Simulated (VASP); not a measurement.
A run of VASP 6.6.1:

Contents of INCAR:

```
SYSTEM = KMgF3
ALGO     = Normal         ! electronic algorithm
EDIFF    = 1E-6           ! SCF threshold, eV
ENCUT    = 600            ! plane-wave cutoff, eV
GGA      = PS             ! functional
GGA_COMPAT= .FALSE.      
ISIF     = 2              ! what is computed and relaxed
ISMEAR   = 0              ! smearing method
LASPH    = .TRUE.         ! aspherical terms in the spheres
LCHARG   = .FALSE.        ! write CHGCAR
LREAL    = .FALSE.        ! projectors in reciprocal space
LWAVE    = .FALSE.        ! write WAVECAR
NBANDS   = 24             ! bands
NELM     = 120            ! most SCF steps
PREC     = Accurate       ! precision mode
SIGMA    = 0.05           ! smearing width, eV
```

KPOINTS

```
k-points
0
G
  6 6 6
  0 0 0
```

The input POSCAR:

```
KMgF3
1.0
    4.0403577290      0.4857908120      0.4857908120
    0.4857908120      4.0403577290      0.4857908120
    0.4857908120      0.4857908120      4.0403577290
K Mg F
1 1 3
Direct
    0.5000000000      0.5000000000      0.5000000000
    0.0000000000      0.0000000000      0.0000000000
    0.5000000000      0.0000000000      0.0000000000
    0.0000000000      0.5000000000      0.0000000000
    0.0000000000      0.0000000000      0.5000000000
```

Potentials or basis: VASP PAW PBE potentials, release 64 (K_sv, Mg, F).

The run is started by

```bash
$ cat potpaw_PBE.64/K_sv/POTCAR potpaw_PBE.64/Mg/POTCAR potpaw_PBE.64/F/POTCAR > POTCAR
$ mpirun -np 1 vasp_std > vasp.out
```

Hardware: 1 thread of Intel Xeon 8259CL (shared host).

Estimate the wall time of this run.

It took 100 s on 1 thread of Intel Xeon 8259CL, on a shared host, peak memory 0.24 GiB. Counts: scf iterations 13, k points 32.
